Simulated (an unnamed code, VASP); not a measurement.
AgCl in VASP and in the unnamed code

```
Ag Cl
1.0
     0.00000    2.77318    2.77318
     2.77318    0.00000    2.77318
     2.77318    2.77318    0.00000
Ag Cl
1 1
Direct
  0.00000 0.00000 0.00000
  0.50000 0.50000 0.50000
```

Alike in both runs: task single point; functional PBE-based screened hybrid with a share of 1.0 of exact exchange and HFSCREEN = 0.1; k mesh 4 × 4 × 4; no spin polarisation.

```csv
,VASP,unnamed code
version,VASP 6.6.1,unnamed code
potentials or method,"VASP PAW PBE potentials, release 64 (Ag_sv_GW, Cl)",plane waves
plane-wave cutoff (eV),470,420
occupations,"gaussian, width 0.01 eV",fixed
valence electrons in the cell,26,26
```

```tsv
	VASP	unnamed code	unnamed code less VASP
gap on the k mesh at the Fermi level (eV)	8.91	8.85	-0.058
```

VASP's potentials were made for PBE, not for PBE-based screened hybrid. The unnamed code's warnings: stress exchange threshold loose, stress scf threshold loose.

The k mesh is coarse, so the values compare programs but aren't converged.

Run times:

|  | VASP | unnamed code |
| --- | --- | --- |
| wall time | not given | 61 s |
| run on | 1 core | 4 threads |
| processor | Intel Xeon Platinum 8488C (Sapphire Rapids) | not recorded |
| launch command | `mpirun -np 1 vasp_std > vasp.out` | `dft run input.yaml --threads 4 --pin off --max-ram 3686MiB --backend cpu --events-out ev --progress --plain --runs-dir out` |

Each time is that of a single run on a host shared with other jobs, which can slow it. A run may also have computed things that aren't shown. The unnamed code was a development build.
